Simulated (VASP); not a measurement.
Set up this calculation in VASP 6.6.1, as the native input.

* Task: single point
* Functional: PBE
* Potentials or basis: VASP PAW PBE potentials, release 64 (Sn_d, Te)
* Cutoff: 500 eV
* k mesh: 4 × 4 × 3
* Occupations: gaussian, width 0.2 eV
* Spin: no spin polarisation
* Dipole correction: no
* Further INCAR settings: ALGO = Normal; EDIFF = 1e-06; NBANDS = 35

The structure of Sn3Te2 lies in POSCAR:

```
Sn3Te2
1.0
    5.5630179169     -0.0000000031      0.0000000000
   -2.7815089558      4.8177148393      0.0000000000
    0.0000000000      0.0000000000      6.2640213796
Sn Te
3 2
Direct
    0.0000000000      0.0000000000      0.0000000000
    0.3333333333      0.6666666667      0.7482289397
    0.6666666667      0.3333333333      0.2517710603
    0.3333333333      0.6666666667      0.2545335129
    0.6666666667      0.3333333333      0.7454664871
```

The cell was generated, and may not be a known phase.

The input as run:

INCAR

```
SYSTEM = Sn3Te2
  ALGO = Normal
  EDIFF = 1E-6
  ENCUT = 500
  GGA = PE
  GGA_COMPAT = .False.
  ISIF = 2
  ISMEAR = 0
  LASPH = .True.
  LCHARG = .False.
  LREAL = .False.
  LWAVE = .False.
  NBANDS = 35
  NELM = 120
  PREC = Accurate
  SIGMA = 0.2
```

KPOINTS

```
k-points
0
Gamma
  4 4 3
  0 0 0
```

Potentials or basis: VASP PAW PBE potentials, release 64 (Sn_d, Te).

Command:

```bash
$ cat potpaw_PBE.64/Sn_d/POTCAR potpaw_PBE.64/Te/POTCAR > POTCAR
$ mpirun -np 1 vasp_std > vasp.out
```

It gave:

* Pressure: -0.3 GPa
* Largest force: 0.020 eV/Å
* Band gap on the k mesh: zero (bands 27 and 28 overlap by 1.61 eV)

Caveat: spin-orbit coupling is left out, which moves the levels of the heavy elements.

It took 69 s on 1 thread of Intel(R) Xeon(R) Processor (Emerald Rapids), on a shared host, peak memory 0.29 GiB.
